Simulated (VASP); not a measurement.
Here is a VASP 6.6.1 calculation.

Contents of INCAR:

```
SYSTEM = ZrN
ALGO     = Normal         ! electronic algorithm
DIPOL    = 0.5 0.5 0.500
EDIFF    = 1E-6           ! SCF threshold, eV
ENCUT    = 520            ! plane-wave cutoff, eV
GGA      = PE             ! functional
IDIPOL   = 3            
ISIF     = 2              ! what is computed and relaxed
ISMEAR   = 1              ! smearing method
LASPH    = .True.         ! aspherical terms in the spheres
LCHARG   = .False.        ! write CHGCAR
LDIPOL   = .True.       
LREAL    = .False.        ! projectors in reciprocal space
LWAVE    = .False.        ! write WAVECAR
NBANDS   = 63             ! bands
NELM     = 100            ! most SCF steps
PREC     = Accurate       ! precision mode
SIGMA    = 0.1            ! smearing width, eV
```

File KPOINTS:

```
k-points
0
Gamma
  12 12 1
  0 0 0
```

The input POSCAR:

```
ZrN
1.0
    3.2492474845      0.0000000000      0.0000000000
    0.0000000000      3.2492474845      0.0000000000
    0.0000000000      0.0000000000     25.4878247293
Zr N
6 6
Direct
    0.0000000000      0.0000000000      0.2746409344
    0.5000000000      0.5000000000      0.3647845607
    0.0000000000      0.0000000000      0.4549281869
    0.5000000000      0.5000000000      0.5450718131
    0.0000000000      0.0000000000      0.6352154393
    0.5000000000      0.5000000000      0.7253590656
    0.5000000000      0.5000000000      0.2746409344
    0.0000000000      0.0000000000      0.3647845607
    0.5000000000      0.5000000000      0.4549281869
    0.0000000000      0.0000000000      0.5450718131
    0.5000000000      0.5000000000      0.6352154393
    0.0000000000      0.0000000000      0.7253590656
```

Potentials or basis: VASP PAW PBE potentials, release 64 (Zr_sv, N).

The run is started by

```bash
$ cat potpaw_PBE.64/Zr_sv/POTCAR potpaw_PBE.64/N/POTCAR > POTCAR
$ mpirun -np 1 vasp_std > vasp.out
```

Problem. What does it give for the largest force?

Solution. 1.675 eV/Å.

Problem. Estimate the band gap on the k mesh.

Solution. Zero (band 51 reaches 7.27 eV, above the bottom of band 52 at 3.62 eV).

Forces on the atoms (eV/Å):
```
Zr   0.000  0.000  1.675
Zr   0.000  0.000  0.049
Zr   0.000  0.000 -0.084
Zr   0.000  0.000  0.084
Zr   0.000  0.000 -0.049
Zr   0.000  0.000 -1.675
N    0.000  0.000 -0.926
N    0.000  0.000 -0.846
N    0.000  0.000  0.163
N    0.000  0.000 -0.163
N    0.000  0.000  0.846
N    0.000  0.000  0.926
```

Time and hardware: the PBE single point behind this (12 atoms in its input) took 19 min (wall time) on one MPI rank of Intel Xeon Platinum 8488C (Sapphire Rapids). The host was shared, so the time is rough.
